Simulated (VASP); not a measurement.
SrTiO3, 5 atoms in the cell. Symmetry: Pm-3m, No. 221, cubic system. Conventional cell: a = 3.936 Å, b = 3.936 Å, c = 3.936 Å, α = 90.00°, β = 90.00°, γ = 90.00°. Within 3.7 Å of Sr (site symmetry m-3m) lie 12 O at 2.78 Å and 8 Ti at 3.41 Å. Within 2.6 Å of Ti (site symmetry m-3m) lie 6 O at 1.97 Å. Within 2.6 Å of O (site symmetry 4/mmm) lie 2 Ti at 1.97 Å. 

```yaml
Program: VASP 6.6.1
Task: single point
Functional: RPBE
Potentials_or_basis: VASP PAW PBE potentials, release 64 (Sr_sv, Ti_sv, O)
Cutoff: 600 eV
k_mesh: 8 × 8 × 8
Occupations: tetrahedron
Spin: no spin polarisation
Dipole_correction: no
Further_INCAR_settings: ALGO = Normal; EDIFF = 1e-06; NBANDS = 28
```

Potentials or basis: VASP PAW PBE potentials, release 64 (Sr_sv, Ti_sv, O).

Run with:

```console
$ cat potpaw_PBE.64/Sr_sv/POTCAR potpaw_PBE.64/Ti_sv/POTCAR potpaw_PBE.64/O/POTCAR > POTCAR
$ mpirun -np 1 vasp_std > vasp.out
```

Hardware: 1 thread of Intel(R) Xeon(R) Processor (Emerald Rapids) (shared host).

Question: Estimate the wall time of this run.

Answer: Run time: 74 s on 1 thread of Intel(R) Xeon(R) Processor (Emerald Rapids) (shared host), peak memory 0.23 GiB. Counts: scf iterations 17, k points 35.
